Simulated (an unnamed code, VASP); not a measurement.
**S in VASP and in the unnamed code**

INCAR

```
PREC     = Accurate       # precision mode
ENCUT    = 400            # plane-wave cutoff, eV
EDIFF    = 1E-6           # SCF threshold, eV
ISMEAR   = 0              # smearing method
SIGMA    = 0.005          # smearing width, eV
LREAL    = False          # projectors in reciprocal space
LASPH    = True           # aspherical terms in the spheres
NELM     = 200            # most SCF steps
ALGO     = Normal         # electronic algorithm
ISIF     = 2              # what is computed and relaxed
LWAVE    = False          # write WAVECAR
LCHARG   = False          # write CHGCAR
ISPIN    = 2              # spin polarisation
MAGMOM   = 2.1            # initial moments
LORBIT   = 11             # projections on sites
GGA      = RE             # functional
IVDW     = 12             # dispersion correction
NBANDS   = 13             # bands
GGA_COMPAT= False        
NELMDL   = -8
```

KPOINTS

```
Automatic mesh
0
Gamma
  1 1 1
```

File POSCAR:

```
S
1.0
   10.5000000000      0.0000000000      0.0000000000
    0.0000000000     11.0000000000      0.0000000000
    0.0000000000      0.0000000000     11.5000000000
S
1
Direct
    0.5000000000      0.5045454500      0.5000000000
```

Input for the unnamed code:

```yaml
crystal:
  lattice:
    - [10.5, 0.0, 0.0]
    - [0.0, 11.0, 0.0]
    - [0.0, 0.0, 11.5]
  atoms:
    - { symbol: S, position: [0.5, 0.50454545, 0.5], spin: 2.1 }
magnetization:
  spin_polarized: true
hamiltonian:
  xc: revpbe
  dispersion: d3bj
kpoints:
  mp_grid: { grid: [1, 1, 1] }
scf:
  occupations: { method: gaussian, width: 0.005 }
  max_iter: 140
  lower_state_search: "off"
output:
  forces: true
```

Alike in both runs: task single point; functional revPBE; dispersion D3(BJ); k mesh 1 × 1 × 1; occupations gaussian, width 0.005 eV; collinear spin.

```csv
,VASP,unnamed code
version,VASP 6.6.1,unnamed code
potentials or method,"VASP PAW PBE potentials, release 64 (S)","scalar-relativistic, plane waves, PAW"
plane-wave cutoff (eV),400,420
valence electrons in the cell,6,6
```

|  | VASP | unnamed code | unnamed code less VASP |
| --- | --- | --- | --- |
| net moment per atom (μB) | 2.00 | 2.00 | 0.000 |
| size of the moment on the site where the two differ most (μB) | 1.12 | 2.00 | +0.880 |

VASP's potentials were made for PBE, not for revPBE. Site moments also hang on the region over which each program counts them. The unnamed code's warnings: stability check not made.

Cost of the runs:

|  | VASP | unnamed code |
| --- | --- | --- |
| wall time | not given | 2.4 s |
| run on | 1 core | 2 threads |
| processor | Intel Xeon 6975P-C (Granite Rapids) | AMD EPYC 7R13 (Zen 3) |
| GPUs | none | 1 NVIDIA H100 GPU |
| launch command | `mpirun -np 1 vasp_gam > vasp.out` | not recorded |

Each time is that of a single run on a host shared with other jobs, which can slow it. A time includes anything else that the run computed. The unnamed code was a development build.
